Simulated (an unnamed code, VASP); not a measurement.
# MgO in VASP and in the unnamed code

```
Mg O
1.0
     3.38890    0.00000    0.00000
    -1.69445    2.93487    0.00000
     0.00000    0.00000    4.29160
Mg O
2 2
Cartesian
  1.6945 0.9783 3.2187
  0.0000 1.9566 1.0729
  1.6945 0.9783 1.0729
  0.0000 1.9566 3.2187
```

Alike in both runs: task single point; functional PBE; k mesh 9 × 9 × 6; occupations gaussian, width 0.05 eV; no spin polarisation.

|  | VASP | unnamed code |
| --- | --- | --- |
| version | VASP 6.6.1 | unnamed code |
| potentials or method | VASP PAW PBE potentials, release 64 (Mg, O) | scalar-relativistic, plane waves, PAW |
| plane-wave cutoff (eV) | 600 | 520 |
| valence electrons in the cell | 16 | 32 |

The unnamed code gave:

| Quantity | Value |
| --- | --- |
| gap on the k mesh at the Fermi level (eV) | 3.56 |
| least direct gap on the mesh (eV) | 3.56 |
| pressure (GPa) | 9.5 |
| traceless stress, the component that is largest in VASP (GPa) | -6.48 |

Q: Estimate VASP's values.

A: gap on the k mesh at the Fermi level (eV): 3.54; least direct gap on the mesh (eV): 3.54; pressure (GPa): 8.8; traceless stress, the component that is largest in VASP (GPa): -6.67.

VASP's potentials hold 16 valence electrons a cell and the unnamed code's 32, so a difference there can come from the potentials and not from the codes.

Time and hardware:

- unnamed code: 2.5 s of wall time on 1 thread of an Arm Neoverse V2, started by `dft run input.yaml --threads 1 --pin off --max-ram 2048MiB --backend cpu --events-out ev --progress --plain --runs-dir out`.

Each run was timed once on a host shared with other jobs, which can slow it. A time includes anything else that the run computed. The unnamed code was a development build.
